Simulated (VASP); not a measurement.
**C: single point with PBEsol**

C:

```
CELL_PARAMETERS angstrom
2.49873 0.00000 0.00000
-1.24936 2.16396 0.00000
0.00000 0.00000 4.16059
ATOMIC_POSITIONS crystal
C 0.33333 0.66667 0.99980
C 0.66667 0.33333 0.49980
C 0.33333 0.66667 0.37420
C 0.66667 0.33333 0.87420
```

```
Program                : VASP 6.6.1
Task                   : single point
Functional             : PBEsol
Potentials or basis    : VASP PAW PBE potentials, release 64 (C)
Cutoff                 : 600 eV
k mesh                 : 9 × 9 × 6
Occupations            : gaussian, width 0.01 eV
Spin                   : non-collinear spin, zero start, spin-orbit coupling
Starting moments       : [[0.0, 0.0, 0.0], [0.0, 0.0, 0.0], [0.0, 0.0, 0.0], [0.0, 0.0, 0.0]] μB
Dipole correction      : no
Further INCAR settings : ALGO = Normal; EDIFF = 1e-06; NBANDS = 30
```

| Property | Result |
| --- | --- |
| Pressure | 0.5 GPa |
| Largest force | 0.005 eV/Å |
| Net moment | 0.00 μB per cell |
| Valence electrons inside the program's atomic spheres | C 2.58 |

Forces in eV/Å, atoms in the order of the input:
```
C    0.000  0.000  0.005
C    0.000  0.000  0.005
C    0.000  0.000 -0.005
C    0.000  0.000 -0.005
```

Stress tensor (GPa, compression positive):
```
0.52 0.00 0.00
0.00 0.52 0.00
0.00 0.00 0.43
```

Moments on the atoms (μB; x, y, z):
```
C   0.00 0.00 0.00
C   0.00 0.00 0.00
C   0.00 0.00 0.00
C   0.00 0.00 0.00
```

Run time: 100 s on 1 thread of Intel(R) Xeon(R) Processor (Emerald Rapids) (shared host), peak memory 0.22 GiB.

Caveat: the PAW data sets were made with another functional, which shifts forces and pressure a little.
